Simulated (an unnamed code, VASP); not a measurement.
# Two plane-wave programs on ZrS2

File INCAR:

```
PREC     = Accurate       # precision mode
ENCUT    = 400            # plane-wave cutoff, eV
EDIFF    = 1E-6           # SCF threshold, eV
ISMEAR   = 0              # smearing method
SIGMA    = 0.04           # smearing width, eV
LREAL    = F              # projectors in reciprocal space
LASPH    = T              # aspherical terms in the spheres
NELM     = 120            # most SCF steps
ALGO     = Normal         # electronic algorithm
ISIF     = 2              # what is computed and relaxed
LWAVE    = F              # write WAVECAR
LCHARG   = F              # write CHGCAR
LDIPOL   = T            
IDIPOL   = 3            
DIPOL    = 0.5 0.5 0.379
GGA      = RE             # functional
IVDW     = 12             # dispersion correction
NBANDS   = 19             # bands
GGA_COMPAT= F            
NELMDL   = -8
```

Contents of KPOINTS:

```
Automatic mesh
0
Gamma
  12 12 1
```

POSCAR

```
ZrS2
1.0
    3.6877910595      0.0000000000      0.0000000000
   -1.8438955297      3.1937207413      0.0000000000
    0.0000000000      0.0000000000     24.2600000000
S Zr
2 1
Direct
    0.3333333333      0.6666666667      0.3193743760
    0.6666666667      0.3333333333      0.4379594899
    0.0000000000      0.0000000000      0.3787890659
```

Input for the unnamed code:

```yaml
crystal:
  lattice:
    - [3.6877910595, 0.0, 0.0]
    - [-1.8438955297, 3.1937207413, 0.0]
    - [0.0, 0.0, 24.26]
  atoms:
    - { symbol: S, position: [0.3333333333, 0.6666666667, 0.319374376] }
    - { symbol: Zr, position: [0.0, 0.0, 0.3787890659] }
    - { symbol: S, position: [0.6666666667, 0.3333333333, 0.4379594899] }
basis:
  ecutwfc: 420
kpoints:
  mp_grid: { grid: [12, 12, 1] }
hamiltonian:
  xc: revpbe
  dispersion: d3bj
  pseudopotentials: { kind: paw, paw: { folder: soft_1 } }
scf:
  occupations: { method: gaussian, width: 0.04 }
  n_extra_bands: 7
  max_iter: 160
output:
  forces: true
  eigenvalues: true
  write_density: true
  write_potential: true
  elf: true
  volumetric_format: npy
efield:
  axis: 3
  dipole_correction: true
```

Alike in both runs: task single point; functional revPBE; dispersion D3(BJ); k mesh 12 × 12 × 1; occupations gaussian, width 0.04 eV; no spin polarisation.

|  | VASP | unnamed code |
| --- | --- | --- |
| version | VASP 6.6.1 | unnamed code |
| potentials or method | VASP PAW PBE potentials, release 64 (S, Zr_sv), cutoff 400 eV | scalar-relativistic, plane waves, PAW |
| valence electrons in the cell | 24 | 24 |

The unnamed code gave:

```
gap on the k mesh at the Fermi level (eV) : 1.27
least direct gap on the mesh (eV)         : 1.73
rms of the force components (eV/Å)        : 0.033
```

**Question.** Which values does VASP return?

**Answer.** gap on the k mesh at the Fermi level (eV): 1.27; least direct gap on the mesh (eV): 1.73; rms of the force components (eV/Å): 0.036.

VASP's potentials were made for PBE, not for revPBE. The unnamed code's warnings: xc potential rough in thin density.

How long it took:

- unnamed code: 9.2 s of wall time on 2 threads of an Intel Xeon Platinum 8259CL (Skylake/Cascade Lake), started by `dft run input.yaml --threads 2 --pin off --max-ram 5120MiB --backend cpu --events-out ev --progress --plain --runs-dir out`.

Each run was timed once on a shared host, so it is rough. A time includes anything else that the run computed. The unnamed code was a development build. These times show the scale of the cost.
